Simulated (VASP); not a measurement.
# Ce (Fm-3m) in VASP: notebook

Runs on Ce. Level: PBE. Tasks: single point.

Everything below comes from runs of VASP 6.6.1. Logs are shortened: lines on timing, memory, paths and dates and some standing lists are left out, and cuts for length are marked.

## Step 1: The cell of the first run

Symmetry: Fm-3m, No. 225, cubic system. Conventional cell: a = 4.755 Å, b = 4.755 Å, c = 4.755 Å, α = 90.00°, β = 90.00°, γ = 90.00°. Ce (site symmetry m-3m) has 12 Ce at 3.36 Å within 4.4 Å.

## Step 2: Single point, PBE, non-collinear spin, zero start, spin-orbit coupling

File INCAR:

```
  ALGO = Normal
  EDIFF = 1E-6
  ENCUT = 500
  GGA = PE
  GGA_COMPAT = F
  ISIF = 2
  ISMEAR = -1
  LASPH = T
  LCHARG = F
  LMAXMIX = 6
  LORBIT = 11
  LORBMOM = T
  LREAL = F
  LSORBIT = T
  LWAVE = F
  MAGMOM = 0 0 0
  NBANDS = 23
  NELM = 200
  PREC = Accurate
  SIGMA = 0.1
```

File KPOINTS:

```
k-points
0
Gamma
  11 11 11
```

File POSCAR:

```
Ce
1.0
    0.0000000000      2.3774557369      2.3774557369
    2.3774557369      0.0000000000      2.3774557369
    2.3774557369      2.3774557369      0.0000000000
Ce
1
Direct
    0.0000000000      0.0000000000      0.0000000000
```

Potentials or basis: VASP PAW PBE potentials, release 64 (Ce).

Started as:

```sh
$ cat potpaw_PBE.64/Ce/POTCAR > POTCAR
$ mpirun -np 1 vasp_ncl > vasp.out
```

OUTCAR:

```text
EDIFF = 1E-6
   ENCUT = 500
   GGA = PE
   ISIF = 2
   ISMEAR = -1
   LASPH = T
   LORBIT = 11
   LREAL = F
   LSORBIT = T
   NELM = 200
   PREC = Accurate

 ion  position               nearest neighbor table
   1  0.000  0.000  0.000-

  LATTYP: Found a face centered cubic cell.
 ALAT       =     4.7549114738

  Lattice vectors:

 A1 = (   0.0000000000,   2.3774557369,   2.3774557369)
 A2 = (   2.3774557369,   0.0000000000,   2.3774557369)
 A3 = (   2.3774557369,   2.3774557369,   0.0000000000)

Analysis of symmetry for initial positions (statically):
=====================================================================
 Subroutine PRICEL returns:
 Original cell was already a primitive cell.

 Routine SETGRP: Setting up the symmetry group for a
 face centered cubic supercell.

 Subroutine GETGRP returns: Found 48 space group operations
 (whereof 48 operations were pure point group operations)
 out of a pool of 48 trial point group operations.

The static configuration has the point symmetry O_h .

Analysis of symmetry for dynamics (positions and initial velocities):
=====================================================================
 Subroutine PRICEL returns:
 Original cell was already a primitive cell.

 Routine SETGRP: Setting up the symmetry group for a
 face centered cubic supercell.

 Subroutine GETGRP returns: Found 48 space group operations
 (whereof 48 operations were pure point group operations)
 out of a pool of 48 trial point group operations.

The dynamic configuration has the point symmetry O_h .

Analysis of structural, dynamic, and magnetic symmetry:
=====================================================================
 Subroutine PRICEL returns:
 Original cell was already a primitive cell.

 Routine SETGRP: Setting up the symmetry group for a
 face centered cubic supercell.

 Subroutine GETGRP returns: Found 48 space group operations
 (whereof 48 operations were pure point group operations)
 out of a pool of 48 trial point group operations.

The overall configuration has the point symmetry O_h .

 Subroutine INISYM returns: Found 48 space group operations
 (whereof 48 operations are pure point group operations),
 and found     1 'primitive' translations

----------------------------------------------------------------------------------------

                                     Primitive cell

  volume of cell :      26.8762

  direct lattice vectors                    reciprocal lattice vectors
     0.000000000  2.377455737  2.377455737    -0.210308858  0.210308858  0.210308858
     2.377455737  0.000000000  2.377455737     0.210308858 -0.210308858  0.210308858
     2.377455737  2.377455737  0.000000000     0.210308858  0.210308858 -0.210308858

  length of vectors
     3.362230147  3.362230147  3.362230147     0.364265627  0.364265627  0.364265627

  position of ions in fractional coordinates (direct lattice)
     0.000000000  0.000000000  0.000000000

  ion indices of the primitive-cell ions
   primitive index   ion index
                 1           1

----------------------------------------------------------------------------------------

 KPOINTS: k-points

Automatic generation of k-mesh.
 Grid dimensions read from file:
 generate k-points for:   11   11   11

 Generating k-lattice:

  Cartesian coordinates                     Fractional coordinates (reciprocal lattice)
    -0.019118987  0.019118987  0.019118987     0.090909091  0.000000000  0.000000000
     0.019118987 -0.019118987  0.019118987     0.000000000  0.090909091  0.000000000
     0.019118987  0.019118987 -0.019118987     0.000000000  0.000000000  0.090909091

  Length of vectors
     0.033115057  0.033115057  0.033115057

  Shift w.r.t. Gamma in fractional coordinates (k-lattice)
     0.000000000  0.000000000  0.000000000

 Subroutine IBZKPT returns following result:
 ===========================================

 Found     56 irreducible k-points:

 Following reciprocal coordinates:
            Coordinates               Weight
  0.000000  0.000000  0.000000      1.000000
  0.090909  0.000000  0.000000      8.000000
  0.181818  0.000000  0.000000      8.000000
  0.272727  0.000000  0.000000      8.000000
  0.363636  0.000000  0.000000      8.000000
  0.454545  0.000000  0.000000      8.000000
[... 16 lines left out ...]
 -0.272727  0.181818  0.000000     24.000000
 -0.181818  0.181818  0.000000     12.000000
 [... further k-points ...]
   k-points           NKPTS =     56   k-points in BZ     NKDIM =     56   number of bands    NBANDS=     23
   number of dos      NEDOS =    301   number of ions     NIONS =      1
   total plane-waves  NPLWV =  21952
   dimension x,y,z NGX =    28 NGY =   28 NGZ =   28
   dimension x,y,z NGXF=    56 NGYF=   56 NGZF=   56
   ions per type =               1
   NGX,Y,Z   is equivalent  to a cutoff of  13.84, 13.84, 13.84 a.u.
   NGXF,Y,Z  is equivalent  to a cutoff of  27.69, 27.69, 27.69 a.u.
 SYSTEM =  unknown system
   PREC   = accura    normal or accurate (medium, high low for compatibility)
   ISTART =      0    job   : 0-new  1-cont  2-samecut
   ICHARG =      2    charge: 1-file 2-atom 10-const
   ISPIN  =      1    spin polarized calculation?
   LNONCOLLINEAR =      T non collinear calculations
   LSORBIT =      T    spin-orbit coupling
   LASPH  =      T    aspherical Exc in radial PAW
   ENCUT  =  500.0 eV  36.75 Ry    6.06 a.u.   6.13  6.13  6.13*2*pi/ulx,y,z
   NELM   =    200;   NELMIN=  2; NELMDL= -5     # of ELM steps
   EDIFF  = 0.1E-05   stopping-criterion for ELM
   LREAL  =      F    real-space projection
   EDIFFG = 0.1E-04   stopping-criterion for IOM
   NSW    =      0    number of steps for IOM
   IBRION =     -1    ionic relax: 0-MD 1-quasi-New 2-CG
   NFREE  =      0    steps in history (QN), initial steepest desc. (CG)
   ISIF   =      2    stress and relaxation
   ISYM   =      2    0-nonsym 1-usesym 2-fastsym
   POTIM  = 0.5000    time-step for ionic-motion
   TEBEG  =    0.0;   TEEND  =   0.0 temperature during run
   PSTRESS=    0.0 pullay stress
   NELECT =      12.0000    total number of electrons
   NUPDOWN=      -1.0000    fix difference up-down
   EMIN   =  10.00;   EMAX   =-10.00  energy-range for DOS
   EFERMI =   0.00;   METHOD = LEGACY
   ISMEAR =    -1;   SIGMA  =   0.10  broadening in eV -4-tet -1-fermi 0-gaus
   EFERMI_NEDOS =   21; number of points for ismear=-14 and -15
   IALGO  =     38    algorithm
   IMIX   =      4    mixing-type and parameters
     AMIX     =   0.40;   BMIX     =  1.00
     AMIX_MAG =   1.60;   BMIX_MAG =  1.00
  volume/ion in A,a.u.               =      26.88       181.37
  Fermi-wavevector in a.u.,A,eV,Ry     =   1.251256  2.364531 21.301844  1.565641
  Thomas-Fermi vector in A             =   2.385212
   LORBIT       =     11    0 simple, 1 ext, 2 COOP (PROOUT), +10 PAW based schemes
   GGA     = PE    functional components
   LHFCALC =     F    Hartree Fock is set to
   AEXX    =    0.0000 exact exchange contribution
   IVDW    =     0    specifies the selected vdW correction
   LEPSILON=     F    determine dielectric tensor
   LRPA    =     F    only Hartree local field effects (RPA)
  energy-cutoff  :      500.00
  volume of cell :       26.88
 maximum number of plane-waves:      1402
 NGX is ok and might be reduce to    28

 number of electron      12.0000000 magnetization       0.0000000      0.0000000      0.0000000

 number of electron      12.0000000 magnetization      -0.0000000     -0.0000000     -0.0000000

 number of electron      12.0000000 magnetization       0.0000000     -0.0000000      0.0000000

 number of electron      12.0000000 magnetization      -0.0000000      0.0000000     -0.0000000

 Free energy of the ion-electron system (eV)
  ---------------------------------------------------
  ext. energy  EPLUGINS =         0.00000000
  ---------------------------------------------------
  free energy    TOTEN  =        -6.33550236 eV

  energy without entropy =       -6.23526649  energy(sigma->0) =       -6.28538442

 E-fermi :   9.2345     XC(G=0): -11.2147

 val. band max:        9.2214102100   @ k =  -0.2727   0.0909   0.0000
 cond. band min:       9.2610569889   @ k =   0.3636   0.0000   0.0000
 fundamental gap:      0.0396467789
 Fermi energy:         9.2344576160

 k-point     1 :       0.0000    0.0000    0.0000
  band No.  band energies     occupation
      1     -25.4761      1.00000
      2     -25.4761      1.00000
      3      -8.6661      1.00000
      4      -8.6661      1.00000
      5      -5.8130      1.00000
      6      -5.8130      1.00000
[... 15 lines left out ...]
     22      10.4800      0.00000
     23      10.4800      0.00000

 k-point     2 :       0.0909    0.0000    0.0000
  band No.  band energies     occupation
      1     -25.4384      1.00000
      2     -25.4384      1.00000
      3      -8.7539      1.00000
      4      -8.7539      1.00000
      5      -6.0166      1.00000
      6      -6.0166      1.00000
[... 15 lines left out ...]
     22      10.2824      0.00003
     23      10.4583      0.00000

 k-point     3 :       0.1818    0.0000    0.0000
  band No.  band energies     occupation
      1     -25.3364      1.00000
      2     -25.3364      1.00000
      3      -9.0161      1.00000
      4      -9.0161      1.00000
      5      -6.4834      1.00000
      6      -6.4834      1.00000
[... 15 lines left out ...]
     22      10.0957      0.00018
     23      10.4572      0.00000
[... 495 lines left out ...]
 k-point    23 :      -0.2727    0.1818    0.0000
  band No.  band energies     occupation
      1     -25.0307      1.00000
      2     -25.0307      1.00000
      3      -9.7450      1.00000
      4      -9.7450      1.00000
      5      -7.4330      1.00000
      6      -7.4330      1.00000
[... 15 lines left out ...]
     22      10.1872      0.00007
     23      10.3403      0.00002

 k-point    24 :      -0.1818    0.1818    0.0000
  band No.  band energies     occupation
      1     -25.1520      1.00000
      2     -25.1520      1.00000
      3      -9.4552      1.00000
      4      -9.4552      1.00000
      5      -7.0927      1.00000
      6      -7.0927      1.00000
[... 15 lines left out ...]
     22      10.0963      0.00018
     23      10.3611      0.00001

 [... further k-points ...]

------------------------ aborting loop because EDIFF is reached ----------------------------------------

  FORCE on cell =-STRESS in cart. coord.  units (eV):
  Direction    XX          YY          ZZ          XY          YZ          ZX
  --------------------------------------------------------------------------------------
  -------------------------------------------------------------------------------------
  Total       -0.0408178     -0.0408178     -0.0408178      0.0000000      0.0000000      0.0000000
  in kB       -2.4332863     -2.4332863     -2.4332863      0.0000000      0.0000000      0.0000000
  external PRESSURE =      -2.4332863 kB  Pullay stress =       0.0000000 kB

 VOLUME and BASIS-vectors are now :
 -----------------------------------------------------------------------------
  energy-cutoff  :      500.00
  volume of cell :       26.88
      direct lattice vectors                 reciprocal lattice vectors
     0.000000000  2.377455737  2.377455737    -0.210308858  0.210308858  0.210308858
     2.377455737  0.000000000  2.377455737     0.210308858 -0.210308858  0.210308858
     2.377455737  2.377455737  0.000000000     0.210308858  0.210308858 -0.210308858

 POSITION                                       TOTAL-FORCE (eV/Angst)
 -----------------------------------------------------------------------------------
      0.00000      0.00000      0.00000        -0.000000      0.000000      0.000000
 -----------------------------------------------------------------------------------
    total drift:                                0.000000     -0.000000      0.000000

  FREE ENERGIE OF THE ION-ELECTRON SYSTEM (eV)
  ---------------------------------------------------
  free  energy   TOTEN  =        -6.3355023628 eV

  energy  without entropy=       -6.2352664859  energy(sigma->0) =       -6.28538442

 orbital moment (x)

 # of ion     p       d       f       tot
 ------------------------------------------------
  1         0.000   0.000  -0.000  -0.000
 ------------------------------------------------
            0.000   0.000  -0.000  -0.000

 orbital moment (y)

 # of ion     p       d       f       tot
 ------------------------------------------------
  1         0.000  -0.000  -0.000  -0.000
 ------------------------------------------------
            0.000  -0.000  -0.000  -0.000

 orbital moment (z)

 # of ion     p       d       f       tot
 ------------------------------------------------
  1         0.000   0.000   0.000   0.000
 ------------------------------------------------
            0.000   0.000   0.000   0.000

 Spin-Orbit-Coupling matrix elements

 Ion:    1  E_soc:     -0.7246504
 l=   1
     0.0000000    -0.1125976    -0.1125976
    -0.1125976     0.0000000    -0.1125976
    -0.1125976    -0.1125976     0.0000000
 l=   2
     0.0000000    -0.0000942     0.0000000    -0.0000942    -0.0010342
    -0.0000942     0.0000000    -0.0007756    -0.0000942    -0.0002585
     0.0000000    -0.0007756     0.0000000    -0.0007756     0.0000000
    -0.0000942    -0.0000942    -0.0007756     0.0000000    -0.0002585
    -0.0010342    -0.0002585     0.0000000    -0.0002585     0.0000000
 l=   3
     0.0000000    -0.0007976     0.0000000     0.0000000     0.0000000    -0.0007106    -0.0045683
    -0.0007976     0.0000000    -0.0013294     0.0000000    -0.0013294    -0.0021270    -0.0007976
     0.0000000    -0.0013294     0.0000000    -0.0031748    -0.0003537    -0.0010367     0.0000000
     0.0000000     0.0000000    -0.0031748     0.0000000    -0.0031748     0.0000000     0.0000000
     0.0000000    -0.0013294    -0.0003537    -0.0031748     0.0000000    -0.0010367     0.0000000
    -0.0007106    -0.0021270    -0.0010367     0.0000000    -0.0010367     0.0000000    -0.0007106
    -0.0045683    -0.0007976     0.0000000     0.0000000     0.0000000    -0.0007106     0.0000000

 total charge

# of ion       s       p       d       f       tot
--------------------------------------------------
    1        2.089   5.564   1.228   1.024   9.905

 magnetization (x)

# of ion       s       p       d       f       tot
--------------------------------------------------
    1        0.000   0.000   0.000   0.000   0.000

 magnetization (y)

# of ion       s       p       d       f       tot
--------------------------------------------------
    1        0.000   0.000   0.000   0.000   0.000

 magnetization (z)

# of ion       s       p       d       f       tot
--------------------------------------------------
    1        0.000   0.000   0.000   0.000   0.000
```

Run time: 3.2 min. Hardware: 1 thread of Intel Xeon 8481C, shared host; peak memory 0.28 GiB.

What came out:

```
Free energy                                           : -6.3355 eV
Pressure                                              : -0.2 GPa
Net moment                                            : 0.00 μB per cell
Valence electrons inside the program's atomic spheres : Ce 9.90
```

Moments on the atoms (μB; x, y, z):
```
Ce  0.00 0.00 0.00
```

Caveat: the magnetic or orbital state may not be the lowest; semilocal functionals describe open f shells poorly, which spoils levels, moments and volumes.

## Step 3: Single point, PBE (25.80 Å³/atom)

This run uses another cell than the first one, of 25.80 Å³/atom.

File INCAR:

```
SYSTEM = Ce
ALGO = Normal ; EDIFF = 1E-6
ENCUT = 500 ; GGA = PE
GGA_COMPAT = .FALSE. ; ISIF = 2
ISMEAR = -1 ; LASPH = .TRUE.
LCHARG = .FALSE. ; LMAXMIX = 6
LREAL = .FALSE. ; LWAVE = .FALSE.
NBANDS = 12 ; NELM = 200
PREC = Accurate ; SIGMA = 0.1
```

File KPOINTS:

```
k-points
0
G
  15 15 15
  0 0 0
```

File POSCAR:

```
Ce
1.0
    0.0000000000      2.3453240178      2.3453240178
    2.3453240178      0.0000000000      2.3453240178
    2.3453240178      2.3453240178      0.0000000000
Ce
1
Direct
    0.0000000000      0.0000000000      0.0000000000
```

Potentials or basis: VASP PAW PBE potentials, release 64 (Ce).

Started as:

```sh
$ cat potpaw_PBE.64/Ce/POTCAR > POTCAR
$ mpirun -np 1 vasp_std > vasp.out
```

It took 25 s on 1 thread of Intel Xeon (Emerald Rapids), shared host; peak memory 0.18 GiB.

It converged, with:

| Quantity | Value |
| --- | --- |
| Free energy | -5.9693 eV |
| Pressure | 1.2 GPa |
| Band gap on the k mesh | zero (bands 6 and 7 overlap by 0.37 eV) |

Levels at points of the mesh, in eV from the Fermi level:
| k point | band 3 | band 4 | band 5 | band 6 | band 7 | band 8 | band 9 | band 10 |
| --- | --- | --- | --- | --- | --- | --- | --- | --- |
| (0.00, 0.00, 0.00) | -15.83 | -15.83 | -2.81 | -0.20 | 0.43 | 0.43 | 0.43 | 1.22 |

Caveat: spin-orbit coupling is left out, which moves the levels of the heavy elements; semilocal functionals describe open f shells poorly, which spoils levels, moments and volumes. Spin polarisation is off, so any magnetic state and its effect on volume and gap are missing.

## Step 4: Single point, PBE, collinear spin, ferromagnetic start

This run uses another cell than the first one, of 26.56 Å³/atom.

File INCAR:

```
SYSTEM = Ce
ALGO = Normal ; EDIFF = 1E-6
ENCUT = 500 ; GGA = PE
GGA_COMPAT = .FALSE. ; ISIF = 2
ISMEAR = 0 ; ISPIN = 2
LASPH = .TRUE. ; LCHARG = .FALSE.
LMAXMIX = 6 ; LORBIT = 11
LREAL = .FALSE. ; LWAVE = .FALSE.
MAGMOM = 1 ; NBANDS = 16
NELM = 200 ; PREC = Accurate
SIGMA = 0.3
```

File KPOINTS:

```
k-points
0
G
  11 11 11
  0 0 0
```

File POSCAR:

```
Ce
1.0
    0.0000000000      2.3680617045      2.3680617045
    2.3680617045      0.0000000000      2.3680617045
    2.3680617045      2.3680617045      0.0000000000
Ce
1
Direct
    0.0000000000      0.0000000000      0.0000000000
```

Started as:

```sh
$ cat potpaw_PBE.64/Ce/POTCAR > POTCAR
$ mpirun -np 1 vasp_std > vasp.out
```

It took 32 s on 1 thread of Intel Xeon 8481C, shared host; peak memory 0.18 GiB.

The run converged. Its results:

```
Free energy                                           : -5.9885 eV
Pressure                                              : 0.6 GPa
Band gap on the k mesh                                : zero (filled and empty bands overlap)
Net moment                                            : 0.00 μB per cell
Valence electrons inside the program's atomic spheres : Ce 9.92
```

Levels at points of the mesh, in eV from the Fermi level:
Spin up:
```tsv
k point	band 3	band 4	band 5	band 6	band 7	band 8	band 9	band 10
(0.00, 0.00, 0.00)	-15.92	-15.92	-2.88	-0.16	0.43	0.43	0.43	1.19
```
Spin down:
```csv
k point,band 3,band 4,band 5,band 6,band 7,band 8,band 9,band 10
"(0.00, 0.00, 0.00)",-15.92,-15.92,-2.88,-0.16,0.43,0.43,0.43,1.19
```

Caveat: the magnetic or orbital state may not be the lowest; so wide a smearing shifts energies and pressures; the moments typed at the start vanished in this run; spin-orbit coupling is left out, which moves the levels of the heavy elements; semilocal functionals describe open f shells poorly, which spoils levels, moments and volumes. The state reached can hang on the start; a lower one may exist.

## Step 5: The runs side by side

| spin | cell | k mesh | smearing | gap on the mesh (eV) | pressure (GPa) | moment (μB) |
| --- | --- | --- | --- | --- | --- | --- |
| non-collinear, zero start, SOC | a = 3.362 Å, angles 60.0°, 1 atom | 11 × 11 × 11 | fermi-dirac 0.1 eV | - | -0.2 | 0.00 |
| off | a = 3.317 Å, angles 60.0°, 1 atom | 15 × 15 × 15 | fermi-dirac 0.1 eV | none | 1.2 | - |
| collinear, ferromagnetic start | a = 3.349 Å, angles 60.0°, 1 atom | 11 × 11 × 11 | gaussian 0.3 eV | none | 0.6 | 0.00 |

Alike in all rows: task single point; level PBE; potentials or basis VASP PAW PBE potentials, release 64 (Ce); cutoff (eV) 500.

Caveats: semilocal functionals describe open f shells poorly, which spoils levels, moments and volumes; the magnetic or orbital state may not be the lowest (at least some runs); spin-orbit coupling is left out, which moves the levels of the heavy elements (at least some runs); so wide a smearing shifts energies and pressures (at least some runs); the moments typed at the start vanished in this run (at least some runs).

Absolute energies hang on the potentials; compare differences alone.

The gap in the log of VASP goes by the Fermi energy; the results here count the filled bands.